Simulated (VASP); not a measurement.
# P2Ir2O7 in VASP: single point with PBE

Aim: the single point of P2Ir2O7 with PBE.

All numbers are computed with VASP 6.6.1; they aren't measurements. Logs are shortened: lines on timing, memory, paths and dates and some standing lists are left out, and cuts for length are marked.

## (1) The cell of the first run

The cell holds a slab with vacuum, 11 atoms: a = 5.346 Å, b = 4.712 Å, c = 14.454 Å, α = 90.00°, β = 90.00°, γ = 80.48°.

## (2) Single point, PBE

The input, INCAR:

```
SYSTEM = P2Ir2O7
ALGO     = Normal         ! electronic algorithm
EDIFF    = 1E-6           ! SCF threshold, eV
ENCUT    = 520            ! plane-wave cutoff, eV
GGA      = PE             ! functional
GGA_COMPAT= .FALSE.      
ISIF     = 2              ! what is computed and relaxed
ISMEAR   = -1             ! smearing method
LASPH    = .TRUE.         ! aspherical terms in the spheres
LCHARG   = .TRUE.         ! write CHGCAR
LELF     = .TRUE.         ! ELF
LREAL    = .FALSE.        ! projectors in reciprocal space
LVHAR    = .TRUE.       
LWAVE    = .FALSE.        ! write WAVECAR
NBANDS   = 54             ! bands
NELM     = 120            ! most SCF steps
NELMDL   = -8           
PREC     = Accurate       ! precision mode
SIGMA    = 0.05           ! smearing width, eV
```

The input, KPOINTS:

```
k-points
0
G
  3 3 1
  0 0 0
```

The input, POSCAR:

```
P2Ir2O7
1.0
    5.3460120000      0.0000000000      0.0000000000
    0.7790520000      4.6467280000      0.0000000000
    0.0000000000      0.0000000000     14.4542930000
O Ir P
7 2 2
Direct
    0.8456462973      0.1548173252      0.2402399758
    0.0950141265      0.3200419736      0.0508121705
    0.4318978824      0.8536987747      0.1975284436
    0.8703279825      0.7523915753      0.1126224576
    0.1689567014      0.4085586675      0.2561944745
    0.3154106211      0.8039155724      0.0392225341
    0.5090209721      0.2811285705      0.0930214989
    0.4160633195      0.7216867439      0.3420881257
    0.2201797857      0.5338362822      0.1155599240
    1.0178060766      0.2355715678      0.3229676471
    0.6452820802      0.9736272491      0.1400455214
```

Potentials or basis: VASP PAW PBE potentials, release 64 (O, Ir_sv_GW, P).

Started as:

```bash
> cat potpaw_PBE.64/O/POTCAR potpaw_PBE.64/Ir_sv_GW/POTCAR potpaw_PBE.64/P/POTCAR > POTCAR
> mpirun -np 1 vasp_std > vasp.out
```

OUTCAR:

```text
SYSTEM = P2Ir2O7
   EDIFF = 1E-6
   ENCUT = 520
   GGA = PE
   ISIF = 2
   ISMEAR = -1
   LASPH = .TRUE.
   LREAL = .FALSE.
   NELM = 120
   NELMDL = -8
   PREC = Accurate

 ion  position               nearest neighbor table
   1  0.846  0.155  0.240-  10 1.59  11 2.07
   2  0.095  0.320  0.051-   9 1.60
   3  0.432  0.854  0.198-  11 1.59   8 2.19   9 2.35
   4  0.870  0.752  0.113-  11 1.51   9 1.98
   5  0.169  0.409  0.256-  10 1.57   9 2.15   8 2.47
   6  0.315  0.804  0.039-   9 1.82
   7  0.509  0.281  0.093-  11 1.66   9 1.82
   8  0.416  0.722  0.342-   3 2.19   5 2.47  10 2.96
   9  0.220  0.534  0.116-   2 1.60   7 1.82   6 1.82   4 1.98   5 2.15   3 2.35
  10  0.018  0.236  0.323-   5 1.57   1 1.59   8 2.96
  11  0.645  0.974  0.140-   4 1.51   3 1.59   7 1.66   1 2.07

  LATTYP: Found a simple monoclinic cell.
 ALAT       =     4.7115818071
 B/A-ratio  =     3.0678217193
 C/A-ratio  =     1.1346533328
 COS(beta)  =    -0.1653482911

  Lattice vectors:

 A1 = (   0.7790520000,   4.6467280000,   0.0000000000)
 A2 = (   0.0000000000,   0.0000000000, -14.4542930000)
 A3 = (  -5.3460120000,   0.0000000000,   0.0000000000)

Analysis of symmetry for initial positions (statically):
=====================================================================
 Subroutine PRICEL returns:
 Original cell was already a primitive cell.

 Routine SETGRP: Setting up the symmetry group for a
 simple monoclinic supercell.

 Subroutine GETGRP returns: Found  1 space group operations
 (whereof  1 operations were pure point group operations)
 out of a pool of  4 trial point group operations.

The static configuration has the point symmetry C_1 .

Analysis of symmetry for dynamics (positions and initial velocities):
=====================================================================
 Subroutine PRICEL returns:
 Original cell was already a primitive cell.

 Routine SETGRP: Setting up the symmetry group for a
 simple monoclinic supercell.

 Subroutine GETGRP returns: Found  1 space group operations
 (whereof  1 operations were pure point group operations)
 out of a pool of  4 trial point group operations.

The dynamic configuration has the point symmetry C_1 .

[... 98 lines left out ...]
   EDIFFG = 0.1E-04   stopping-criterion for IOM
   NSW    =      0    number of steps for IOM
   IBRION =     -1    ionic relax: 0-MD 1-quasi-New 2-CG
   NFREE  =      0    steps in history (QN), initial steepest desc. (CG)
   ISIF   =      2    stress and relaxation
   ISYM   =      2    0-nonsym 1-usesym 2-fastsym
   POTIM  = 0.5000    time-step for ionic-motion
   TEBEG  =    0.0;   TEEND  =   0.0 temperature during run
   PSTRESS=    0.0 pullay stress
   NELECT =      86.0000    total number of electrons
   NUPDOWN=      -1.0000    fix difference up-down
   EMIN   =  10.00;   EMAX   =-10.00  energy-range for DOS
   EFERMI =   0.00;   METHOD = LEGACY
   ISMEAR =    -1;   SIGMA  =   0.05  broadening in eV -4-tet -1-fermi 0-gaus
   EFERMI_NEDOS =   21; number of points for ismear=-14 and -15
   IALGO  =     38    algorithm
   IMIX   =      4    mixing-type and parameters
     AMIX     =   0.40;   BMIX     =  1.00
     AMIX_MAG =   1.60;   BMIX_MAG =  1.00
  volume/ion in A,a.u.               =      32.64       220.28
  Fermi-wavevector in a.u.,A,eV,Ry     =   1.016677  1.921241 14.063417  1.033632
  Thomas-Fermi vector in A             =   2.150034
   LORBIT       =      0    0 simple, 1 ext, 2 COOP (PROOUT), +10 PAW based schemes
   GGA     = PE    functional components
   LHFCALC =     F    Hartree Fock is set to
   AEXX    =    0.0000 exact exchange contribution
   IVDW    =     0    specifies the selected vdW correction
   LEPSILON=     F    determine dielectric tensor
   LRPA    =     F    only Hartree local field effects (RPA)
 non-spin polarized calculation
  energy-cutoff  :      520.00
  volume of cell :      359.07
 maximum number of plane-waves:      9677
   NGX = 19   NGY = 17   NGZ = 53

 number of electron      86.0000011 magnetization

 Free energy of the ion-electron system (eV)
  ---------------------------------------------------
  ext. energy  EPLUGINS =         0.00000000
  ---------------------------------------------------
  free energy    TOTEN  =       -66.28943514 eV

  energy without entropy =      -66.19857377  energy(sigma->0) =      -66.24400445

 E-fermi :  -1.3618     XC(G=0):  -5.0908

 val. band max:       -1.3761075297   @ k =   0.0000   0.3333   0.0000
 cond. band min:      -1.2901309913   @ k =   0.3333   0.0000   0.0000
 fundamental gap:      0.0859765383
 Fermi energy:        -1.3618039692

 k-point     1 :       0.0000    0.0000    0.0000
  band No.  band energies     occupation
      1     -96.3660      2.00000
      2     -91.9751      2.00000
      3     -53.8775      2.00000
      4     -53.1032      2.00000
      5     -52.8965      2.00000
      6     -49.1444      2.00000
[... 274 lines left out ...]
     53       4.0766      0.00000
     54       4.6145      0.00000

------------------------ aborting loop because EDIFF is reached ----------------------------------------

  FORCE on cell =-STRESS in cart. coord.  units (eV):
  Direction    XX          YY          ZZ          XY          YZ          ZX
  --------------------------------------------------------------------------------------
  -------------------------------------------------------------------------------------
  Total        6.3907151      0.6452718     -3.6274710      2.5101612      8.5676766     -0.0320824
  in kB       28.5158293      2.8792490    -16.1860360     11.2005193     38.2295876     -0.1431541
  external PRESSURE =       5.0696808 kB  Pullay stress =       0.0000000 kB

 VOLUME and BASIS-vectors are now :
 -----------------------------------------------------------------------------
  energy-cutoff  :      520.00
  volume of cell :      359.07
      direct lattice vectors                 reciprocal lattice vectors
     5.346012000  0.000000000  0.000000000     0.187055323 -0.031360954  0.000000000
     0.779052000  4.646728000  0.000000000     0.000000000  0.215205194  0.000000000
     0.000000000  0.000000000 14.454293000     0.000000000  0.000000000  0.069183598

 POSITION                                       TOTAL-FORCE (eV/Angst)
 -----------------------------------------------------------------------------------
      4.64145      0.71939      3.47250        -1.780824     -1.096083      0.016555
      0.75728      1.48715      0.73445        -5.899129     -6.082920     -4.880285
      2.97401      3.96691      2.85513         0.887123     -0.325126      1.698238
      5.23894      3.49616      1.62788        -2.304599      2.365632     -0.108453
      1.22153      1.89846      3.70311         2.405932      2.043387      0.532159
      2.31248      3.73558      0.56693         0.354648     -0.650673      0.317214
      2.94025      1.30633      1.34456         6.465393     -5.415331      0.457305
      2.78651      3.35348      4.94464        -1.274548      0.761748     -1.913680
      1.59297      2.48059      1.67034         2.472207      7.953693      3.926192
      0.27871      1.09464      4.66827        -0.469603     -1.494628     -1.432875
      4.20819      4.52418      2.02426        -0.856598      1.940301      1.387630
 -----------------------------------------------------------------------------------
    total drift:                                0.000144     -0.001582      0.000404

  FREE ENERGIE OF THE ION-ELECTRON SYSTEM (eV)
  ---------------------------------------------------
  free  energy   TOTEN  =       -66.2894351370 eV

  energy  without entropy=      -66.1985737660  energy(sigma->0) =      -66.24400445
```

OSZICAR:

```text
N       E                     dE             d eps       ncg     rms          rms(c)
DAV:   1     0.902790029371E+03    0.90279E+03   -0.45639E+04   636   0.138E+03
DAV:   2     0.700667676063E+01   -0.89578E+03   -0.87564E+03   728   0.371E+02
DAV:   3    -0.862783618151E+02   -0.93285E+02   -0.91631E+02   656   0.127E+02
[... 51 lines left out ...]
DAV:  55    -0.662894262157E+02   -0.83825E-05   -0.35354E-06   424   0.830E-03    0.927E-03
DAV:  56    -0.662894304863E+02   -0.42707E-05   -0.56533E-07   424   0.352E-03    0.144E-02
DAV:  57    -0.662894325097E+02   -0.20234E-05   -0.16687E-06   384   0.243E-03    0.378E-03
DAV:  58    -0.662894343269E+02   -0.18171E-05   -0.20705E-07   424   0.160E-03    0.264E-03
DAV:  59    -0.662894351370E+02   -0.81014E-06   -0.63494E-07   360   0.167E-03
   1 F= -.66289435E+02 E0= -.66244004E+02  d E =-.908614E-01
```

stdout:

```text
POSCAR found type information on POSCAR O IrP
 POSCAR found :  3 types and      11 ions
 scaLAPACK will be used
 LDA part: xc-table for (Slater+PW92), standard interpolation
 POSCAR, INCAR and KPOINTS ok, starting setup
 FFT: planning ... GRIDC
 FFT: planning ... GRID_SOFT
 FFT: planning ... GRID
 WAVECAR not read
 entering main loop
```

Run time: 8.4 min. Hardware: 1 thread of Intel Xeon Platinum 8259CL at 2.50GHz (Skylake/Cascade Lake), shared host; peak memory 0.45 GiB.

What came out:

```
Free energy            : -66.2894 eV
Largest force          : 9.778 eV/Å
Band gap on the k mesh : zero (bands 43 and 44 overlap by 0.01 eV)
```

Forces in eV/Å, atoms in the order of the input:
```
O   -1.781 -1.096  0.017
O   -5.899 -6.083 -4.880
O    0.887 -0.325  1.698
O   -2.305  2.366 -0.108
O    2.406  2.043  0.532
O    0.355 -0.651  0.317
O    6.465 -5.415  0.457
Ir  -1.275  0.762 -1.914
Ir   2.472  7.954  3.926
P   -0.470 -1.495 -1.433
P   -0.857  1.940  1.388
```

Caveat: the k points lie up to 0.45 Å⁻¹ apart; there is no dipole correction, which matters where the two faces differ; spin-orbit coupling is left out, which moves the levels of the heavy elements.

The gap in the log of VASP goes by the Fermi energy; the results here count the filled bands.